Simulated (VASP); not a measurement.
Here is a VASP 6.6.1 calculation.

File INCAR:

```
PREC     = Accurate       # precision mode
ENCUT    = 600            # plane-wave cutoff, eV
EDIFF    = 1E-6           # SCF threshold, eV
ISMEAR   = 0              # smearing method
SIGMA    = 0.01           # smearing width, eV
LREAL    = F              # projectors in reciprocal space
LASPH    = T              # aspherical terms in the spheres
NELM     = 120            # most SCF steps
ALGO     = Normal         # electronic algorithm
ISIF     = 2              # what is computed and relaxed
LWAVE    = F              # write WAVECAR
LCHARG   = F              # write CHGCAR
GGA      = PE             # functional
NBANDS   = 11             # bands
GGA_COMPAT= F
```

KPOINTS

```
Automatic mesh
0
Gamma
  4 4 4
```

The input POSCAR:

```
MgSe
1.0
    0.0000000000      2.9735406511      2.9735406511
    2.9735406511      0.0000000000      2.9735406511
    2.9735406511      2.9735406511      0.0000000000
Mg Se
1 1
Direct
    0.0000000000      0.0000000000      0.0000000000
    0.2500000000      0.2500000000      0.2500000000
```

Potentials or basis: VASP PAW PBE potentials, release 64 (Mg, Se).

Run with:

```sh
$ cat potpaw_PBE.64/Mg/POTCAR potpaw_PBE.64/Se/POTCAR > POTCAR
$ mpirun -np 1 vasp_std > vasp.out
```

(1) Predict the pressure.

(2) Estimate the band gap on the k mesh.

Results:

(1) 1.2 GPa.

(2) 2.63 eV, direct.

Caveat: the k points lie up to 0.46 Å⁻¹ apart.

Run time: the PBE single point behind this (2 atoms in its input) took 7.9 s of wall time on one MPI rank of AMD EPYC 7R43 (Zen 3). The host was shared, so the time is rough.
